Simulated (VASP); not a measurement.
# TePb (Fm-3m) in VASP: relaxation of cell and atoms with LDA

Aim: the relaxation of cell and atoms of TePb with LDA.

Everything below comes from runs of VASP 6.6.1. Logs are shortened: lines on timing, memory, paths and dates and some standing lists are left out, and cuts for length are marked.

## 1. The cell of the first run

The structure is cubic, space group Fm-3m (No. 225). Conventional cell: a = 6.382 Å, b = 6.382 Å, c = 6.382 Å, α = 90.00°, β = 90.00°, γ = 90.00°. Within 4.2 Å of Pb (site symmetry m-3m) lie 6 Te at 3.19 Å. Te (site symmetry m-3m) has 6 Pb at 3.19 Å within 4.2 Å.

## 2. Relaxation of cell and atoms, LDA

The input, INCAR:

```
PREC = Accurate ; ENCUT = 500
EDIFF = 1E-7 ; ISMEAR = 0
SIGMA = 0.02 ; LREAL = F
LASPH = T ; NELM = 120
ALGO = Normal ; ISIF = 3
LWAVE = F ; LCHARG = F
IBRION = 2 ; NSW = 100
EDIFFG = -0.002 ; GGA_COMPAT = F
NELMIN = 4
```

The input, KPOINTS:

```
regular mesh
0
Gamma
  8 8 8
```

The input, POSCAR:

```
TePb
1.0
    0.0000000000      3.1907888923      3.1907888923
    3.1907888923      0.0000000000      3.1907888923
    3.1907888923      3.1907888923      0.0000000000
Pb Te
1 1
Direct
    0.0000000000      0.0000000000      0.0000000000
    0.5000000000      0.5000000000      0.5000000000
```

Potentials or basis: VASP PAW LDA potentials, release 64 (Pb_d, Te).

Started as:

```bash
$ cat potpaw_LDA.64/Pb_d/POTCAR potpaw_LDA.64/Te/POTCAR > POTCAR
$ mpirun -np 1 vasp_std > vasp.out
```

OUTCAR:

```text
PREC = Accurate
   ENCUT = 500
   EDIFF = 1E-7
   ISMEAR = 0
   LREAL = F
   LASPH = T
   NELM = 120
   ISIF = 3
   IBRION = 2
   NSW = 100
   EDIFFG = -0.002
   NELMIN = 4

 ion  position               nearest neighbor table
   1  0.000  0.000  0.000-   2 3.19   2 3.19   2 3.19   2 3.19   2 3.19   2 3.19
   2  0.500  0.500  0.500-   1 3.19   1 3.19   1 3.19   1 3.19   1 3.19   1 3.19

  LATTYP: Found a face centered cubic cell.
 ALAT       =     6.3815777846

  Lattice vectors:

 A1 = (   0.0000000000,   3.1907888923,   3.1907888923)
 A2 = (   3.1907888923,   0.0000000000,   3.1907888923)
 A3 = (   3.1907888923,   3.1907888923,   0.0000000000)

Analysis of symmetry for initial positions (statically):
=====================================================================
 Subroutine PRICEL returns:
 Original cell was already a primitive cell.

 Routine SETGRP: Setting up the symmetry group for a
 face centered cubic supercell.

 Subroutine GETGRP returns: Found 48 space group operations
 (whereof 48 operations were pure point group operations)
 out of a pool of 48 trial point group operations.

The static configuration has the point symmetry O_h .

Analysis of symmetry for dynamics (positions and initial velocities):
=====================================================================
 Subroutine PRICEL returns:
 Original cell was already a primitive cell.

 Routine SETGRP: Setting up the symmetry group for a
 face centered cubic supercell.

 Subroutine GETGRP returns: Found 48 space group operations
 (whereof 48 operations were pure point group operations)
 out of a pool of 48 trial point group operations.

The dynamic configuration has the point symmetry O_h .

 Subroutine INISYM returns: Found 48 space group operations
 (whereof 48 operations are pure point group operations),
 and found     1 'primitive' translations

----------------------------------------------------------------------------------------

                                     Primitive cell

  volume of cell :      64.9717

  direct lattice vectors                    reciprocal lattice vectors
     0.000000000  3.190788892  3.190788892    -0.156701059  0.156701059  0.156701059
     3.190788892  0.000000000  3.190788892     0.156701059 -0.156701059  0.156701059
     3.190788892  3.190788892  0.000000000     0.156701059  0.156701059 -0.156701059

  length of vectors
     4.512456926  4.512456926  4.512456926     0.271414197  0.271414197  0.271414197

  position of ions in fractional coordinates (direct lattice)
     0.000000000  0.000000000  0.000000000
     0.500000000  0.500000000  0.500000000

  ion indices of the primitive-cell ions
   primitive index   ion index
                 1           1
                 2           2

----------------------------------------------------------------------------------------

 KPOINTS: regular mesh

Automatic generation of k-mesh.
 Grid dimensions read from file:
 generate k-points for:    8    8    8

 Generating k-lattice:

  Cartesian coordinates                     Fractional coordinates (reciprocal lattice)
    -0.019587632  0.019587632  0.019587632     0.125000000  0.000000000  0.000000000
     0.019587632 -0.019587632  0.019587632     0.000000000  0.125000000  0.000000000
     0.019587632  0.019587632 -0.019587632     0.000000000  0.000000000  0.125000000

  Length of vectors
     0.033926775  0.033926775  0.033926775

  Shift w.r.t. Gamma in fractional coordinates (k-lattice)
     0.000000000  0.000000000  0.000000000

 Subroutine IBZKPT returns following result:
 ===========================================

 Found     29 irreducible k-points:

 Following reciprocal coordinates:
            Coordinates               Weight
  0.000000  0.000000  0.000000      1.000000
  0.125000  0.000000  0.000000      8.000000
  0.250000  0.000000  0.000000      8.000000
  0.375000  0.000000  0.000000      8.000000
  0.500000  0.000000  0.000000      4.000000
  0.125000  0.125000  0.000000      6.000000
[... 16 lines left out ...]
  0.500000  0.250000  0.125000     48.000000
 -0.375000  0.250000  0.125000     24.000000
 [... further k-points ...]
   k-points           NKPTS =     29   k-points in BZ     NKDIM =     29   number of bands    NBANDS=     14
   number of dos      NEDOS =    301   number of ions     NIONS =      2
   total plane-waves  NPLWV =  46656
   dimension x,y,z NGX =    36 NGY =   36 NGZ =   36
   dimension x,y,z NGXF=    72 NGYF=   72 NGZF=   72
   ions per type =               1   1
   NGX,Y,Z   is equivalent  to a cutoff of  13.26, 13.26, 13.26 a.u.
   NGXF,Y,Z  is equivalent  to a cutoff of  26.53, 26.53, 26.53 a.u.
 SYSTEM =  unknown system
   PREC   = accura    normal or accurate (medium, high low for compatibility)
   ISTART =      0    job   : 0-new  1-cont  2-samecut
   ICHARG =      2    charge: 1-file 2-atom 10-const
   ISPIN  =      1    spin polarized calculation?
   LNONCOLLINEAR =      F non collinear calculations
   LSORBIT =      F    spin-orbit coupling
   LASPH  =      T    aspherical Exc in radial PAW
   ENCUT  =  500.0 eV  36.75 Ry    6.06 a.u.   8.23  8.23  8.23*2*pi/ulx,y,z
   NELM   =    120;   NELMIN=  4; NELMDL= -5     # of ELM steps
   EDIFF  = 0.1E-06   stopping-criterion for ELM
   LREAL  =      F    real-space projection
   EDIFFG = -.2E-02   stopping-criterion for IOM
   NSW    =    100    number of steps for IOM
   IBRION =      2    ionic relax: 0-MD 1-quasi-New 2-CG
   NFREE  =      1    steps in history (QN), initial steepest desc. (CG)
   ISIF   =      3    stress and relaxation
   ISYM   =      2    0-nonsym 1-usesym 2-fastsym
   POTIM  = 0.5000    time-step for ionic-motion
   TEBEG  =    0.0;   TEEND  =   0.0 temperature during run
   PSTRESS=    0.0 pullay stress
   NELECT =      20.0000    total number of electrons
   NUPDOWN=      -1.0000    fix difference up-down
   EMIN   =  10.00;   EMAX   =-10.00  energy-range for DOS
   EFERMI =   0.00;   METHOD = LEGACY
   ISMEAR =     0;   SIGMA  =   0.02  broadening in eV -4-tet -1-fermi 0-gaus
   EFERMI_NEDOS =   21; number of points for ismear=-14 and -15
   IALGO  =     38    algorithm
   IMIX   =      4    mixing-type and parameters
     AMIX     =   0.40;   BMIX     =  1.00
     AMIX_MAG =   1.60;   BMIX_MAG =  1.00
  volume/ion in A,a.u.               =      32.49       219.23
  Fermi-wavevector in a.u.,A,eV,Ry     =   1.105376  2.088858 16.624366  1.221856
  Thomas-Fermi vector in A             =   2.241862
   LORBIT       =      0    0 simple, 1 ext, 2 COOP (PROOUT), +10 PAW based schemes
   GGA     = CA    functional components
   LHFCALC =     F    Hartree Fock is set to
   AEXX    =    0.0000 exact exchange contribution
   IVDW    =     0    specifies the selected vdW correction
   LEPSILON=     F    determine dielectric tensor
   LRPA    =     F    only Hartree local field effects (RPA)
 conjugate gradient relaxation of ions
 non-spin polarized calculation
 Gauss-broadening in eV      SIGMA  =   0.02
  energy-cutoff  :      500.00
  volume of cell :       64.97
 maximum number of plane-waves:      1676
 NGX is ok and might be reduce to    36

--------------------------------------- Ionic step        1  -------------------------------------------

 number of electron      19.9999999 magnetization

 Free energy of the ion-electron system (eV)
  ---------------------------------------------------
  ext. energy  EPLUGINS =         0.00000000
  ---------------------------------------------------
  free energy    TOTEN  =        -8.77475088 eV

  energy without entropy =       -8.77475088  energy(sigma->0) =       -8.77475088

------------------------ aborting loop because EDIFF is reached ----------------------------------------

  FORCE on cell =-STRESS in cart. coord.  units (eV):
  Direction    XX          YY          ZZ          XY          YZ          ZX
  --------------------------------------------------------------------------------------
  -------------------------------------------------------------------------------------
  Total        0.0216502      0.0216502      0.0216502     -0.0000000     -0.0000000     -0.0000000
  in kB        0.5338860      0.5338860      0.5338860     -0.0000000     -0.0000000     -0.0000000
  external PRESSURE =       0.5338860 kB  Pullay stress =       0.0000000 kB
[... 57 lines left out ...]
  energy  without entropy=       -8.7747661289  energy(sigma->0) =       -8.77476613

--------------------------------------- Ionic step        3  -------------------------------------------

 number of electron      19.9999999 magnetization

 Free energy of the ion-electron system (eV)
  ---------------------------------------------------
  ext. energy  EPLUGINS =         0.00000000
  ---------------------------------------------------
  free energy    TOTEN  =        -8.77476696 eV

  energy without entropy =       -8.77476696  energy(sigma->0) =       -8.77476696

 E-fermi :   6.0054     XC(G=0):  -9.7342

 val. band max:        5.9039846560   @ k =   0.5000   0.0000   0.0000
 cond. band min:       6.4621749194   @ k =   0.5000   0.0000   0.0000
 fundamental gap:      0.5581902634
 Fermi energy:         6.0054465229

 k-point     1 :       0.0000    0.0000    0.0000
  band No.  band energies     occupation
      1     -10.8398      2.00000
      2     -10.8398      2.00000
      3     -10.8230      2.00000
      4     -10.8230      2.00000
      5     -10.8230      2.00000
      6      -6.4664      2.00000
      7       0.3154      2.00000
      8       4.4109      2.00000
      9       4.4109      2.00000
     10       4.4109      2.00000
     11       9.9240      0.00000
     12       9.9240      0.00000
     13       9.9240      0.00000
     14      11.5940      0.00000
[... 375 lines left out ...]
 k-point    24 :      -0.3750    0.2500    0.1250
  band No.  band energies     occupation
      1     -10.8757      2.00000
      2     -10.8494      2.00000
      3     -10.8161      2.00000
      4     -10.8092      2.00000
      5     -10.7995      2.00000
      6      -4.7186      2.00000
      7      -2.6554      2.00000
      8       2.9041      2.00000
      9       3.1299      2.00000
     10       5.3838      2.00000
     11       7.0832      0.00000
     12       9.4316      0.00000
     13       9.9337      0.00000
     14      12.6271      0.00000

 [... further k-points ...]
[... 5 lines left out ...]
  --------------------------------------------------------------------------------------
  -------------------------------------------------------------------------------------
  Total       -0.0039816     -0.0039816     -0.0039816     -0.0000000     -0.0000000      0.0000000
  in kB       -0.0980554     -0.0980554     -0.0980554     -0.0000000     -0.0000000      0.0000000
  external PRESSURE =      -0.0980554 kB  Pullay stress =       0.0000000 kB
[... 17 lines left out ...]
  FREE ENERGIE OF THE ION-ELECTRON SYSTEM (eV)
  ---------------------------------------------------
  free  energy   TOTEN  =        -8.7747669579 eV

  energy  without entropy=       -8.7747669579  energy(sigma->0) =       -8.77476696

 reached required accuracy - stopping structural energy minimisation
```

It took 32 s on 1 thread of Intel Xeon 8481C, shared host; peak memory 0.19 GiB.

What came out:

* Free energy: -8.7748 eV
* Relaxed volume: 32.53 Å³/atom
* Relaxed cell: a = 4.514 Å, b = 4.514 Å, c = 4.514 Å, α = 60.00°, β = 60.00°, γ = 60.00°
* Space group after relaxing (to 0.1 Å): Fm-3m (No. 225)
* Energy gained by relaxing: 0.0 meV/atom
* Ionic steps: 3
* Pressure after relaxing: 0.0 GPa
* Band gap on the k mesh: 0.56 eV

Final structure:
```yaml
crystal:
  lattice:
    - [0.00000, 3.19218, 3.19218]
    - [3.19218, 0.00000, 3.19218]
    - [3.19218, 3.19218, 0.00000]
  atoms:
    - { symbol: Pb, position: [0.00000, 0.00000, 0.00000] }
    - { symbol: Te, position: [0.50000, 0.50000, 0.50000] }
```

Caveat: spin-orbit coupling is left out, which moves the levels of the heavy elements. A k mesh can miss the band edges.
